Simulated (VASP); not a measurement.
# AlCo (P4mm) in VASP: single point with PBE

Aim: the single point of AlCo with PBE.

Everything below comes from runs of VASP 6.6.1. Logs are shortened: lines on timing, memory, paths and dates and some standing lists are left out, and cuts for length are marked.

## (1) The cell of the first run

The structure is tetragonal, space group P4mm (No. 99). The conventional cell has a = 2.852 Å, b = 2.852 Å, c = 2.852 Å, α = 90.00°, β = 90.00°, γ = 90.00°. Al (site symmetry 4mm) has 8 Co at 2.39 to 2.56 Å and 6 Al at 2.85 Å within 3.2 Å. Within 3.2 Å of Co (site symmetry 4mm) lie 8 Al at 2.39 to 2.56 Å and 6 Co at 2.85 Å.

## (2) Single point, PBE (atoms displaced along a vibrational mode)

File INCAR:

```
PREC = Accurate
ENCUT = 520
EDIFF = 1E-7
ISMEAR = 0
SIGMA = 0.15
LREAL = False
LASPH = True
NELM = 60
ALGO = Fast
ISIF = 2
LWAVE = False
LCHARG = True
GGA = PE
LELF = True
LVHAR = True
NBANDS = 20
```

File KPOINTS:

```
regular mesh
0
Gamma
  22 16 16
```

File POSCAR:

```
AlCo
1.0
   -2.8519023960      0.0000000000      0.0000000000
    0.0000000000      2.8519023960      2.8519023960
    0.0000000000      2.8519023960     -2.8519023960
Al Co
2 2
Direct
    0.0000000000     -0.0175321568      0.0175321568
    0.0000000000      0.4824678432      0.5175321568
    0.5000000000      0.5080267932     -0.0080267932
    0.5000000000      0.0080267932      0.4919732068
```

Potentials or basis: VASP PAW PBE potentials, release 64 (Al, Co).

Command:

```
$ cat potpaw_PBE.64/Al/POTCAR potpaw_PBE.64/Co/POTCAR > POTCAR
$ mpirun -np 1 vasp_std > vasp.out
```

OUTCAR:

```text
PREC = Accurate
   ENCUT = 520
   EDIFF = 1E-7
   ISMEAR = 0
   LREAL = False
   LASPH = True
   NELM = 60
   ISIF = 2
   GGA = PE

 ion  position               nearest neighbor table
   1  0.000  0.982  0.018-   3 2.39   4 2.39   3 2.39   4 2.39   3 2.56   3 2.56   4 2.56   4 2.56
                             2 2.85   2 2.85   2 2.85   2 2.85
   2  0.000  0.482  0.518-   3 2.39   4 2.39   3 2.39   4 2.39   4 2.56   4 2.56   3 2.56   3 2.56
                             1 2.85   1 2.85   1 2.85   1 2.85
   3  0.500  0.508  0.992-   1 2.39   2 2.39   1 2.39   2 2.39   2 2.56   2 2.56   1 2.56   1 2.56
                             4 2.85   4 2.85   4 2.85   4 2.85
   4  0.500  0.008  0.492-   1 2.39   2 2.39   1 2.39   2 2.39   1 2.56   1 2.56   2 2.56   2 2.56
                             3 2.85   3 2.85   3 2.85   3 2.85

  LATTYP: Found a simple tetragonal cell.
 ALAT       =     4.0331990470
 C/A-ratio  =     0.7071067812

  Lattice vectors:

 A1 = (   0.0000000000,   2.8519023960,   2.8519023960)
 A2 = (   0.0000000000,   2.8519023960,  -2.8519023960)
 A3 = (  -2.8519023960,   0.0000000000,   0.0000000000)

Analysis of symmetry for initial positions (statically):
=====================================================================
 Subroutine PRICEL returns following result:

  LATTYP: Found a simple cubic cell.
 ALAT       =     2.8519023960

  Lattice vectors:

 A1 = (  -2.8519023960,   0.0000000000,   0.0000000000)
 A2 = (   0.0000000000,   0.0000000000,   2.8519023960)
 A3 = (   0.0000000000,   2.8519023960,   0.0000000000)

   2 primitive cells build up your supercell.

 Routine SETGRP: Setting up the symmetry group for a
 simple tetragonal supercell.

 Subroutine GETGRP returns: Found  4 space group operations
 (whereof  4 operations were pure point group operations)
 out of a pool of 16 trial point group operations.

The static configuration has the point symmetry C_2v.

Analysis of symmetry for dynamics (positions and initial velocities):
=====================================================================
 Subroutine PRICEL returns following result:

  LATTYP: Found a simple cubic cell.
 ALAT       =     2.8519023960

  Lattice vectors:

 A1 = (  -2.8519023960,   0.0000000000,   0.0000000000)
 A2 = (   0.0000000000,   0.0000000000,   2.8519023960)
 A3 = (   0.0000000000,   2.8519023960,   0.0000000000)

   2 primitive cells build up your supercell.

 Routine SETGRP: Setting up the symmetry group for a
 simple tetragonal supercell.

 Subroutine GETGRP returns: Found  4 space group operations
 (whereof  4 operations were pure point group operations)
 out of a pool of 16 trial point group operations.

The dynamic configuration has the point symmetry C_2v.

 Subroutine INISYM returns: Found  4 space group operations
 (whereof  4 operations are pure point group operations),
 and found     2 'primitive' translations

----------------------------------------------------------------------------------------

                                     Primitive cell

  volume of cell :      23.1955

  direct lattice vectors                    reciprocal lattice vectors
    -2.851902396  0.000000000  0.000000000    -0.350643136  0.000000000  0.000000000
     0.000000000  0.000000000  2.851902396     0.000000000  0.000000000  0.350643136
     0.000000000  2.851902396  0.000000000     0.000000000  0.350643136  0.000000000

  length of vectors
     2.851902396  2.851902396  2.851902396     0.350643136  0.350643136  0.350643136

  position of ions in fractional coordinates (direct lattice)
     0.000000000  0.964935686  0.000000000
     0.500000000  0.516053586  0.500000000

  ion indices of the primitive-cell ions
   primitive index   ion index
                 1           1
                 2           3

----------------------------------------------------------------------------------------

 KPOINTS: regular mesh

Automatic generation of k-mesh.
 Grid dimensions read from file:
 generate k-points for:   22   16   16

 Generating k-lattice:

  Cartesian coordinates                     Fractional coordinates (reciprocal lattice)
    -0.015938324  0.000000000  0.000000000     0.045454545  0.000000000  0.000000000
     0.000000000  0.010957598  0.010957598     0.000000000  0.062500000  0.000000000
     0.000000000  0.010957598 -0.010957598     0.000000000  0.000000000  0.062500000

  Length of vectors
     0.015938324  0.015496384  0.015496384

  Shift w.r.t. Gamma in fractional coordinates (k-lattice)
     0.000000000  0.000000000  0.000000000

 Subroutine IBZKPT returns following result:
 ===========================================

 Found    876 irreducible k-points:

 Following reciprocal coordinates:
            Coordinates               Weight
  0.000000  0.000000  0.000000      1.000000
  0.045455  0.000000  0.000000      2.000000
  0.090909  0.000000  0.000000      2.000000
  0.136364  0.000000  0.000000      2.000000
  0.181818  0.000000  0.000000      2.000000
  0.227273  0.000000  0.000000      2.000000
[... 16 lines left out ...]
  0.454545  0.062500  0.000000      8.000000
  0.500000  0.062500  0.000000      4.000000
 [... further k-points ...]
   k-points           NKPTS =    876   k-points in BZ     NKDIM =    876   number of bands    NBANDS=     20
   number of dos      NEDOS =    301   number of ions     NIONS =      4
   total plane-waves  NPLWV =  21600
   dimension x,y,z NGX =    24 NGY =   30 NGZ =   30
   dimension x,y,z NGXF=    48 NGYF=   60 NGZF=   60
   ions per type =               2   2
   NGX,Y,Z   is equivalent  to a cutoff of  13.99, 12.37, 12.37 a.u.
   NGXF,Y,Z  is equivalent  to a cutoff of  27.98, 24.73, 24.73 a.u.
 SYSTEM =  unknown system
   PREC   = accura    normal or accurate (medium, high low for compatibility)
   ISTART =      0    job   : 0-new  1-cont  2-samecut
   ICHARG =      2    charge: 1-file 2-atom 10-const
   ISPIN  =      1    spin polarized calculation?
   LNONCOLLINEAR =      F non collinear calculations
   LSORBIT =      F    spin-orbit coupling
   LASPH  =      T    aspherical Exc in radial PAW
   ENCUT  =  520.0 eV  38.22 Ry    6.18 a.u.   5.30  7.50  7.50*2*pi/ulx,y,z
   NELM   =     60;   NELMIN=  2; NELMDL= -5     # of ELM steps
   EDIFF  = 0.1E-06   stopping-criterion for ELM
   LREAL  =      F    real-space projection
   EDIFFG = 0.1E-05   stopping-criterion for IOM
   NSW    =      0    number of steps for IOM
   IBRION =     -1    ionic relax: 0-MD 1-quasi-New 2-CG
   NFREE  =      0    steps in history (QN), initial steepest desc. (CG)
   ISIF   =      2    stress and relaxation
   ISYM   =      2    0-nonsym 1-usesym 2-fastsym
   POTIM  = 0.5000    time-step for ionic-motion
   TEBEG  =    0.0;   TEEND  =   0.0 temperature during run
   PSTRESS=    0.0 pullay stress
   NELECT =      24.0000    total number of electrons
   NUPDOWN=      -1.0000    fix difference up-down
   EMIN   =  10.00;   EMAX   =-10.00  energy-range for DOS
   EFERMI =   0.00;   METHOD = LEGACY
   ISMEAR =     0;   SIGMA  =   0.15  broadening in eV -4-tet -1-fermi 0-gaus
   EFERMI_NEDOS =   21; number of points for ismear=-14 and -15
   IALGO  =     68    algorithm
   IMIX   =      4    mixing-type and parameters
     AMIX     =   0.40;   BMIX     =  1.00
     AMIX_MAG =   1.60;   BMIX_MAG =  1.00
  volume/ion in A,a.u.               =      11.60        78.27
  Fermi-wavevector in a.u.,A,eV,Ry     =   1.314218  2.483511 23.499543  1.727168
  Thomas-Fermi vector in A             =   2.444486
   LORBIT       =      0    0 simple, 1 ext, 2 COOP (PROOUT), +10 PAW based schemes
   GGA     = PE    functional components
   LHFCALC =     F    Hartree Fock is set to
   AEXX    =    0.0000 exact exchange contribution
   IVDW    =     0    specifies the selected vdW correction
   LEPSILON=     F    determine dielectric tensor
   LRPA    =     F    only Hartree local field effects (RPA)
 non-spin polarized calculation
 RMM-DIIS sequential band-by-band and
 Gauss-broadening in eV      SIGMA  =   0.15
  energy-cutoff  :      520.00
  volume of cell :       46.39
 maximum number of plane-waves:      1270
 NGX is ok and might be reduce to    24

 number of electron      24.0000006 magnetization

 Free energy of the ion-electron system (eV)
  ---------------------------------------------------
  ext. energy  EPLUGINS =         0.00000000
  ---------------------------------------------------
  free energy    TOTEN  =       -23.83183671 eV

  energy without entropy =      -23.81331224  energy(sigma->0) =      -23.82257448

 E-fermi :  10.5284     XC(G=0): -12.2495

 val. band max:       10.5281565754   @ k =   0.4091   0.5000   0.3750
 cond. band min:      10.5299326507   @ k =   0.4545   0.5000   0.3125
 fundamental gap:      0.0017760753
 Fermi energy:        10.5284488825

 k-point     1 :       0.0000    0.0000    0.0000
  band No.  band energies     occupation
      1      -0.5093      2.00000
      2       5.3110      2.00000
      3       7.3557      2.00000
      4       7.5611      2.00000
      5       7.5878      2.00000
      6       7.8711      2.00000
[... 12 lines left out ...]
     19      19.3028      0.00000
     20      19.3202      0.00000

 k-point     2 :       0.0455    0.0000    0.0000
  band No.  band energies     occupation
      1      -0.4701      2.00000
      2       5.3329      2.00000
      3       7.3828      2.00000
      4       7.5604      2.00000
      5       7.5963      2.00000
      6       7.8025      2.00000
[... 12 lines left out ...]
     19      19.3112      0.00000
     20      19.7014      0.00000
[... 465 lines left out ...]
      3       6.5361      2.00000
      4       6.6382      2.00000
      5       6.6578      2.00000
      6       8.1570      2.00000
[... 12 lines left out ...]
     19      16.5594      0.00000
     20      18.8057      0.00000

 k-point    24 :       0.5000    0.0625    0.0000
  band No.  band energies     occupation
      1       3.7836      2.00000
      2       3.9784      2.00000
      3       6.5687      2.00000
      4       6.6317      2.00000
      5       6.6369      2.00000
      6       8.1706      2.00000
[... 12 lines left out ...]
     19      16.2911      0.00000
     20      18.8311      0.00000

 [... further k-points ...]

------------------------ aborting loop because EDIFF is reached ----------------------------------------

  FORCE on cell =-STRESS in cart. coord.  units (eV):
  Direction    XX          YY          ZZ          XY          YZ          ZX
  --------------------------------------------------------------------------------------
  -------------------------------------------------------------------------------------
  Total        0.5718435      0.5701264      0.2191524      0.0000000      0.0000000      0.0000000
  in kB       19.7493944     19.6900911      7.5687258      0.0000000      0.0000000      0.0000000
  external PRESSURE =      15.6694038 kB  Pullay stress =       0.0000000 kB

 VOLUME and BASIS-vectors are now :
 -----------------------------------------------------------------------------
  energy-cutoff  :      520.00
  volume of cell :       46.39
      direct lattice vectors                 reciprocal lattice vectors
    -2.851902396  0.000000000  0.000000000    -0.350643136  0.000000000  0.000000000
     0.000000000  2.851902396  2.851902396     0.000000000  0.175321568  0.175321568
     0.000000000  2.851902396 -2.851902396     0.000000000  0.175321568 -0.175321568

 POSITION                                       TOTAL-FORCE (eV/Angst)
 -----------------------------------------------------------------------------------
      0.00000      2.85190      2.75190        -0.000000      0.000000      1.058972
      0.00000      2.85190     -0.10000        -0.000000      0.000000      1.058972
     -1.42595      4.27785     -1.38017         0.000000      0.000000     -1.058972
     -1.42595      1.42595     -1.38017         0.000000      0.000000     -1.058972
 -----------------------------------------------------------------------------------
    total drift:                               -0.000000      0.000001      0.000437

  FREE ENERGIE OF THE ION-ELECTRON SYSTEM (eV)
  ---------------------------------------------------
  free  energy   TOTEN  =       -23.8318367147 eV

  energy  without entropy=      -23.8133122359  energy(sigma->0) =      -23.82257448
```

It took 7.8 min on 1 thread of Intel Xeon 6975P-C (Granite Rapids), shared host; peak memory 0.75 GiB.

Results:

```
Free energy            : -23.8318 eV
Pressure               : 1.6 GPa
Largest force          : 1.059 eV/Å
Band gap on the k mesh : zero (bands 12 and 13 overlap by 0.98 eV)
```

Forces on the atoms (eV/Å):
```
Al   0.000  0.000  1.059
Al   0.000  0.000  1.059
Co   0.000  0.000 -1.059
Co   0.000  0.000 -1.059
```

Stress tensor (GPa, compression positive):
```
1.97 0.00 0.00
0.00 1.97 0.00
0.00 0.00 0.76
```

Caveat: the cell differs from its parent crystal (atoms displaced along a vibrational mode); the run has no spin polarisation; forces of over 1 eV/Å act on the atoms, so gaps and moduli don't describe the material at rest.
